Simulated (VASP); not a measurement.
Crystal: BaZnSbCl.

```
Ba Cl Zn Sb
1.0
     4.70218    0.00000    0.00000
     0.00000    4.70218    0.00000
     0.00000    0.00000   10.36020
Ba Cl Zn Sb
2 2 2 2
Direct
  0.75000 0.75000 0.35079
  0.25000 0.25000 0.64921
  0.25000 0.75000 0.50000
  0.75000 0.25000 0.50000
  0.25000 0.75000 0.00000
  0.75000 0.25000 0.00000
  0.25000 0.25000 0.16604
  0.75000 0.75000 0.83396
```

Base run:

```yaml
Program: VASP 6.6.1
Functional: PBE
Dispersion: D4
Potentials_or_basis: VASP PAW PBE potentials, release 64 (Ba_sv, Cl, Zn, Sb_d_GW)
Cutoff: 500 eV
k_mesh: 4 × 4 × 2
Occupations: fermi-dirac, width 0.1 eV
Spin: no spin polarisation
```

Its results: band gap on the k mesh zero (bands 44 and 45 overlap by 0.07 eV); pressure 2.9 GPa; largest force 3.391 eV/Å.

Problem. The run is repeated on the same cell with these changes: dispersion from D4 to none. What comes out?

Solution. Band gap on the k mesh zero (bands 44 and 45 overlap by 0.07 eV); pressure 4.5 GPa; largest force 3.382 eV/Å.

Dispersion adds attraction, which lowers the pressure at fixed volume and, as a term added to the energy, leaves the levels alone.

Caveats: semilocal functionals underestimate gaps, and a narrow one can read as zero; spin-orbit coupling is left out, which moves the levels of the heavy elements; forces of over 1 eV/Å act on the atoms, so gaps and moduli don't describe the material at rest; the cell stands under pressure (at least some runs).

Wall time of the runs with 8 atoms in the input: PBE single point, 1.8 min; PBE+D4 single point, 1.9 min. They ran on one MPI rank of Intel Xeon 6975P-C (Granite Rapids). Launch command: `mpirun -np 1 vasp_std > vasp.out`. This isn't a like-for-like benchmark. The hosts were shared, so the times are rough.
